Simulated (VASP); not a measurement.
# Cu4Ni (I4/m) in VASP: single point with PBE

Aim: the single point of Cu4Ni with PBE.

Program: VASP 6.6.1. These are calculated values, not measurements. Logs are shortened: lines on timing, memory, paths and dates and some standing lists are left out, and cuts for length are marked.

## (1) The cell of the first run

The structure is tetragonal, space group I4/m (No. 87). The conventional cell has a = 5.688 Å, b = 5.688 Å, c = 3.610 Å, α = 90.00°, β = 90.00°, γ = 90.00°. Within 3.3 Å of Cu (site symmetry m) lie 9 Cu at 2.54 to 2.56 Å and 3 Ni at 2.54 Å. Within 3.4 Å of Ni (site symmetry 4/m) lie 12 Cu at 2.54 Å.

## (2) Single point, PBE

The input, POSCAR:

```
Cu4Ni
1.0
   -2.8440863164      2.8440863164      1.8052404877
    2.8440863164     -2.8440863164      1.8052404877
    2.8440863164      2.8440863164     -1.8052404877
Cu Ni
4 1
Direct
    0.2986287604      0.8991437050      0.1977724654
    0.7013712396      0.1008562950      0.8022275346
    0.8991437050      0.7013712396      0.6005149446
    0.1008562950      0.2986287604      0.3994850554
    0.5000000000      0.5000000000      0.0000000000
```

The input, INCAR.step1:

```
PREC     = Accurate       # precision mode
ENCUT    = 520            # plane-wave cutoff, eV
EDIFF    = 1E-6           # SCF threshold, eV
ISMEAR   = 0              # smearing method
SIGMA    = 0.1            # smearing width, eV
LREAL    = F              # projectors in reciprocal space
LASPH    = T              # aspherical terms in the spheres
NELM     = 80             # most SCF steps
ALGO     = Fast           # electronic algorithm
ISIF     = 2              # what is computed and relaxed
LWAVE    = F              # write WAVECAR
LCHARG   = T              # write CHGCAR
LMAXMIX  = 4              # l up to which the mixer works
GGA      = PE             # functional
NBANDS   = 35             # bands
```

The input, KPOINTS.step1:

```
Automatic mesh
0
Gamma
  12 12 12
```

The input, INCAR.step2:

```
PREC     = Accurate       # precision mode
ENCUT    = 520            # plane-wave cutoff, eV
EDIFF    = 1E-6           # SCF threshold, eV
ISMEAR   = -5             # smearing method
SIGMA    = 0.1            # smearing width, eV
LREAL    = F              # projectors in reciprocal space
LASPH    = T              # aspherical terms in the spheres
NELM     = 80             # most SCF steps
ALGO     = Fast           # electronic algorithm
ISIF     = 2              # what is computed and relaxed
LWAVE    = F              # write WAVECAR
LCHARG   = F              # write CHGCAR
LMAXMIX  = 4              # l up to which the mixer works
GGA      = PE             # functional
LORBIT   = 11             # projections on sites
NBANDS   = 35             # bands
NEDOS    = 1001           # points of the DOS
ICHARG   = 11             # starting density
```

The input, KPOINTS.step2:

```
Automatic mesh
0
Gamma
  18 18 18
```

Potentials or basis: VASP PAW PBE potentials, release 64 (Cu, Ni).

On the command line:

```sh
$ cat potpaw_PBE.64/Cu/POTCAR potpaw_PBE.64/Ni/POTCAR > POTCAR
$ cp INCAR.step1 INCAR
$ cp KPOINTS.step1 KPOINTS
$ mpirun -np 1 vasp_std > vasp.out
$ cp INCAR.step2 INCAR
$ cp KPOINTS.step2 KPOINTS
$ mpirun -np 1 vasp_std > vasp.out
```

OUTCAR:

```text
PREC = Accurate
   ENCUT = 520
   EDIFF = 1E-6
   ISMEAR = -5
   LREAL = F
   LASPH = T
   NELM = 80
   ISIF = 2
   GGA = PE
   LORBIT = 11
   ICHARG = 11

 ion  position               nearest neighbor table
   1  0.299  0.899  0.198-   4 2.54   3 2.54   2 2.54   2 2.54   5 2.54   5 2.54   5 2.54   3 2.56
                             4 2.56   3 2.56   4 2.56   2 2.56
   2  0.701  0.101  0.802-   4 2.54   3 2.54   1 2.54   1 2.54   5 2.54   5 2.54   5 2.54   3 2.56
                             4 2.56   3 2.56   4 2.56   1 2.56
   3  0.899  0.701  0.601-   1 2.54   2 2.54   4 2.54   4 2.54   5 2.54   5 2.54   5 2.54   2 2.56
                             2 2.56   1 2.56   1 2.56   4 2.56
   4  0.101  0.299  0.399-   1 2.54   2 2.54   3 2.54   3 2.54   5 2.54   5 2.54   5 2.54   1 2.56
                             2 2.56   1 2.56   2 2.56   3 2.56
   5  0.500  0.500  0.000-   3 2.54   1 2.54   2 2.54   4 2.54   1 2.54   3 2.54   4 2.54   2 2.54
                             1 2.54   2 2.54   4 2.54   3 2.54

  LATTYP: Found a body centered tetragonal cell.
 ALAT       =     5.6881726328
 C/A-ratio  =     0.6347347749

  Lattice vectors:

 A1 = (  -2.8440863164,   2.8440863164,   1.8052404877)
 A2 = (   2.8440863164,  -2.8440863164,   1.8052404877)
 A3 = (   2.8440863164,   2.8440863164,  -1.8052404877)

Analysis of symmetry for initial positions (statically):
=====================================================================
 Subroutine PRICEL returns:
 Original cell was already a primitive cell.

 Routine SETGRP: Setting up the symmetry group for a
 body centered tetragonal supercell.

 Subroutine GETGRP returns: Found  8 space group operations
 (whereof  8 operations were pure point group operations)
 out of a pool of 16 trial point group operations.

The static configuration has the point symmetry C_4h.

Analysis of symmetry for dynamics (positions and initial velocities):
=====================================================================
 Subroutine PRICEL returns:
 Original cell was already a primitive cell.

 Routine SETGRP: Setting up the symmetry group for a
 body centered tetragonal supercell.

 Subroutine GETGRP returns: Found  8 space group operations
 (whereof  8 operations were pure point group operations)
 out of a pool of 16 trial point group operations.

The dynamic configuration has the point symmetry C_4h.

 Subroutine INISYM returns: Found  8 space group operations
 (whereof  8 operations are pure point group operations),
 and found     1 'primitive' translations

----------------------------------------------------------------------------------------
[... 111 lines left out ...]
   PSTRESS=    0.0 pullay stress
   NELECT =      54.0000    total number of electrons
   NUPDOWN=      -1.0000    fix difference up-down
   EMIN   =  10.00;   EMAX   =-10.00  energy-range for DOS
   EFERMI =   0.00;   METHOD = LEGACY
   ISMEAR =    -5;   SIGMA  =   0.10  broadening in eV -4-tet -1-fermi 0-gaus
   EFERMI_NEDOS =   21; number of points for ismear=-14 and -15
   IALGO  =     68    algorithm
   IMIX   =      4    mixing-type and parameters
     AMIX     =   0.40;   BMIX     =  1.00
     AMIX_MAG =   1.60;   BMIX_MAG =  1.00
  volume/ion in A,a.u.               =      11.68        78.83
  Fermi-wavevector in a.u.,A,eV,Ry     =   1.594823  3.013779 34.605889  2.543461
  Thomas-Fermi vector in A             =   2.692838
   LORBIT       =     11    0 simple, 1 ext, 2 COOP (PROOUT), +10 PAW based schemes
   GGA     = PE    functional components
   LHFCALC =     F    Hartree Fock is set to
   AEXX    =    0.0000 exact exchange contribution
   IVDW    =     0    specifies the selected vdW correction
   LEPSILON=     F    determine dielectric tensor
   LRPA    =     F    only Hartree local field effects (RPA)
 non-spin polarized calculation
 RMM-DIIS sequential band-by-band and
 Fermi weights with tetrahedron method with Bloechl corrections
  energy-cutoff  :      520.00
  volume of cell :       58.41
 maximum number of plane-waves:      1599
 NGX is ok and might be reduce to    36

 number of electron      53.9999990 magnetization

 Free energy of the ion-electron system (eV)
  ---------------------------------------------------
  ext. energy  EPLUGINS =         0.00000000
  ---------------------------------------------------
  free energy    TOTEN  =       -20.34356952 eV

  energy without entropy =      -20.34356952  energy(sigma->0) =      -20.34356952

 E-fermi :   7.7500     XC(G=0): -12.7933

 val. band max:        7.7919918512   @ k =  -0.2222  -0.2778  -0.1111
 cond. band min:       7.7111730325   @ k =  -0.3889  -0.3889   0.3889
 fundamental gap:     -0.0808188188
 Fermi energy:         7.7500325150

 k-point     1 :       0.0000    0.0000    0.0000
  band No.  band energies     occupation
      1      -1.4046      2.00000
      2       3.6922      2.00000
      3       3.6923      2.00000
      4       3.9191      2.00000
      5       3.9329      2.00000
      6       4.0144      2.00000
[... 901 lines left out ...]
     34      18.1284      0.00000
     35      18.8181      0.00000

 [... further k-points ...]
[... 5 lines left out ...]
  --------------------------------------------------------------------------------------
  -------------------------------------------------------------------------------------
  Total        0.2959695      0.2959695      0.3009335      0.0000002      0.0000000      0.0000000
  in kB        8.1185224      8.1185224      8.2546866      0.0000042      0.0000000      0.0000000
  external PRESSURE =       8.1639104 kB  Pullay stress =       0.0000000 kB

 VOLUME and BASIS-vectors are now :
 -----------------------------------------------------------------------------
  energy-cutoff  :      520.00
  volume of cell :       58.41
      direct lattice vectors                 reciprocal lattice vectors
    -2.844086316  2.844086316  1.805240488     0.000000000  0.175803384  0.276971408
     2.844086316 -2.844086316  1.805240488     0.175803384  0.000000000  0.276971408
     2.844086316  2.844086316 -1.805240488     0.175803384  0.175803384  0.000000000

 POSITION                                       TOTAL-FORCE (eV/Angst)
 -----------------------------------------------------------------------------------
      2.27040     -1.14543      1.80524        -0.000959     -0.003905      0.000000
      0.57369      3.98952     -0.00000         0.000959      0.003905     -0.000000
      1.14543      2.27040      1.80524         0.003905     -0.000959      0.000000
      1.69865      0.57369      0.00000        -0.003905      0.000959     -0.000000
      0.00000      0.00000      1.80524         0.000000     -0.000000     -0.000000
 -----------------------------------------------------------------------------------
    total drift:                                0.000000     -0.000000     -0.000000

  FREE ENERGIE OF THE ION-ELECTRON SYSTEM (eV)
  ---------------------------------------------------
  free  energy   TOTEN  =       -20.3435695188 eV

  energy  without entropy=      -20.3435695188  energy(sigma->0) =      -20.34356952

 total charge

# of ion       s       p       d       tot
------------------------------------------
    1        0.451   0.390   9.166  10.007
    2        0.451   0.390   9.166  10.007
    3        0.451   0.390   9.166  10.007
    4        0.451   0.390   9.166  10.007
    5        0.447   0.400   8.404   9.250
--------------------------------------------------
tot          2.251   1.959  45.068  49.279
```

OUTCAR.step1:

```text
PREC = Accurate
   ENCUT = 520
   EDIFF = 1E-6
   ISMEAR = 0
   LREAL = F
[... 1152 lines left out ...]
      0.57369      3.98952     -0.00000         0.000036      0.002449      0.000000
      1.14543      2.27040      1.80524         0.002449     -0.000036      0.000000
      1.69865      0.57369      0.00000        -0.002449      0.000036     -0.000000
      0.00000      0.00000      1.80524         0.000000     -0.000000      0.000000
 -----------------------------------------------------------------------------------
    total drift:                                0.000000      0.000000     -0.000000

  FREE ENERGIE OF THE ION-ELECTRON SYSTEM (eV)
  ---------------------------------------------------
  free  energy   TOTEN  =       -20.3484261697 eV

  energy  without entropy=      -20.3377073678  energy(sigma->0) =      -20.34306677
```

OSZICAR.step1:

```text
N       E                     dE             d eps       ncg     rms          rms(c)
DAV:   1     0.427908433073E+03    0.42791E+03   -0.24060E+04 17220   0.268E+03
DAV:   2     0.170220586717E+02   -0.41089E+03   -0.39841E+03 16940   0.428E+02
[... 11 lines left out ...]
RMM:  14    -0.203484445268E+02   -0.42069E-04   -0.49872E-04 20610   0.250E-01    0.628E-02
RMM:  15    -0.203484166566E+02    0.27870E-04   -0.23561E-04 20808   0.148E-01    0.143E-02
RMM:  16    -0.203484251462E+02   -0.84896E-05   -0.98253E-05 25732   0.662E-02    0.127E-02
RMM:  17    -0.203484270231E+02   -0.18769E-05   -0.17297E-05 19244   0.354E-02    0.146E-02
RMM:  18    -0.203484258134E+02    0.12096E-05   -0.61930E-06 15502   0.258E-02    0.162E-03
RMM:  19    -0.203484261697E+02   -0.35631E-06   -0.28486E-06 11591   0.121E-02
   1 F= -.20348426E+02 E0= -.20343067E+02  d E =-.107188E-01
```

It took 15 min on 1 thread of Intel Xeon 6975P-C (Granite Rapids), shared host; peak memory 1.3 GiB.

What came out:

```
Valence electrons inside the program's atomic spheres : Cu 10.01; Ni 9.25
```

Levels at points of the mesh, in eV from the Fermi level:
| k point | band 24 | band 25 | band 26 | band 27 | band 28 | band 29 | band 30 | band 31 |
| --- | --- | --- | --- | --- | --- | --- | --- | --- |
| (0.00, 0.00, 0.00) | -0.85 | -0.67 | -0.67 | 2.49 | 2.49 | 2.72 | 2.95 | 8.46 |
| (0.50, 0.00, 0.00) | -0.83 | -0.76 | -0.75 | -0.66 | -0.33 | 2.01 | 2.40 | 4.29 |
| (0.50, 0.50, 0.00) | -0.85 | -0.83 | -0.55 | -0.51 | 1.80 | 4.81 | 4.95 | 5.90 |
| (0.50, 0.50, 0.50) | -1.21 | -0.61 | -0.55 | -0.55 | -0.36 | -0.17 | 1.72 | 7.56 |

Spin polarisation is off, so any magnetic state and its effect on volume and gap are missing.
